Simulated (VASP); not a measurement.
A run of VASP 6.6.1 is set up as follows.

INCAR

```
  PREC = Accurate
  ENCUT = 520
  EDIFF = 1E-6
  ISMEAR = 0
  SIGMA = 0.01
  LREAL = Auto
  LASPH = T
  NELM = 100
  ALGO = Normal
  ISIF = 2
  LWAVE = F
  LCHARG = F
  GGA = PE
  NBANDS = 120
```

File KPOINTS:

```
Automatic mesh
0
Gamma
  2 2 2
  0.5 0.5 0.5
```

File POSCAR:

```
SiO2
1.0
    2.5100214671      4.3474847092     -5.5094745679
    2.5100214671      4.3474847092      5.5094745679
    7.5300644014     -4.3474847091      0.0000000000
Si O
12 24
Direct
    0.7617374280      0.7617374280      1.0000000000
    0.0117374280      0.0117374280      0.5000000000
    0.2617374280      0.2617374280      1.0000000000
    0.5117374280      0.5117374280      0.5000000000
    0.0357979527      0.7024646194      0.2617374280
    0.2857979527      0.9524646194      0.7617374280
    0.5357979527      0.2024646194      0.2617374280
    0.7857979527      0.4524646194      0.7617374280
    0.9524646194      0.2857979527      0.2382625720
    0.2024646194      0.5357979527      0.7382625720
    0.4524646194      0.7857979527      0.2382625720
    0.7024646194      0.0357979527      0.7382625720
    0.7702688329      0.5648430837      0.9206522937
    0.0202688329      0.8148430837      0.4206522937
    0.2702688329      0.0648430837      0.9206522937
    0.5202688329      0.3148430837      0.4206522937
    0.2927574491      0.4206650332      0.8721178948
    0.5427574491      0.6706650332      0.3721178948
    0.7927574491      0.9206650332      0.8721178948
    0.0427574491      0.1706650332      0.3721178948
    0.9951123418      0.4563532593      0.7072298115
    0.2451123418      0.7063532593      0.2072298115
    0.4951123418      0.9563532593      0.7072298115
    0.7451123418      0.2063532593      0.2072298115
    0.0648430837      0.2702688329      0.0793477063
    0.3148430837      0.5202688329      0.5793477063
    0.5648430837      0.7702688329      0.0793477063
    0.8148430837      0.0202688329      0.5793477063
    0.9563532593      0.4951123418      0.2927701885
    0.2063532593      0.7451123418      0.7927701885
    0.4563532593      0.9951123418      0.2927701885
    0.7063532593      0.2451123418      0.7927701885
    0.9206650332      0.7927574491      0.1278821052
    0.1706650332      0.0427574491      0.6278821052
    0.4206650332      0.2927574491      0.1278821052
    0.6706650332      0.5427574491      0.6278821052
```

Potentials or basis: VASP PAW PBE potentials, release 64 (Si, O).

Run with:

```bash
$ cat potpaw_PBE.64/Si/POTCAR potpaw_PBE.64/O/POTCAR > POTCAR
$ mpirun -np 1 vasp_std > vasp.out
```

Task: What does it give for the band gap on the k mesh?

Result: 6.47 eV.

Task: Predict the largest force.

Result: 0.012 eV/Å.

Task: Predict the pressure.

Result: 0.1 GPa.

Forces on the atoms (eV/Å):
```
Si   0.006  0.010  0.000
Si   0.006  0.010  0.000
Si   0.006  0.010  0.000
Si   0.006  0.010  0.000
Si   0.005 -0.008  0.002
Si   0.005 -0.008  0.002
Si   0.005 -0.008  0.002
Si   0.005 -0.008  0.002
Si  -0.010  0.000 -0.002
Si  -0.010  0.000 -0.002
Si  -0.010  0.000 -0.002
Si  -0.010  0.000 -0.002
O   -0.001  0.008  0.002
O   -0.001  0.008  0.002
O   -0.001  0.008  0.002
O   -0.001  0.008  0.002
O   -0.006 -0.005  0.002
O   -0.006 -0.005  0.002
O   -0.006 -0.005  0.002
O   -0.006 -0.005  0.002
O    0.007 -0.005  0.001
O    0.007 -0.005  0.001
O    0.007 -0.005  0.001
O    0.007 -0.005  0.001
O    0.008  0.003 -0.002
O    0.008  0.003 -0.002
O    0.008  0.003 -0.002
O    0.008  0.003 -0.002
O   -0.008  0.004 -0.001
O   -0.008  0.004 -0.001
O   -0.008  0.004 -0.001
O   -0.008  0.004 -0.001
O   -0.001 -0.007 -0.002
O   -0.001 -0.007 -0.002
O   -0.001 -0.007 -0.002
O   -0.001 -0.007 -0.002
```

A k mesh can miss the band edges.

The PBE single point behind this (36 atoms in its input) took 9.6 min of wall time on one MPI rank of AMD EPYC 7R43 (Zen 3). The host was shared, so the time is rough.
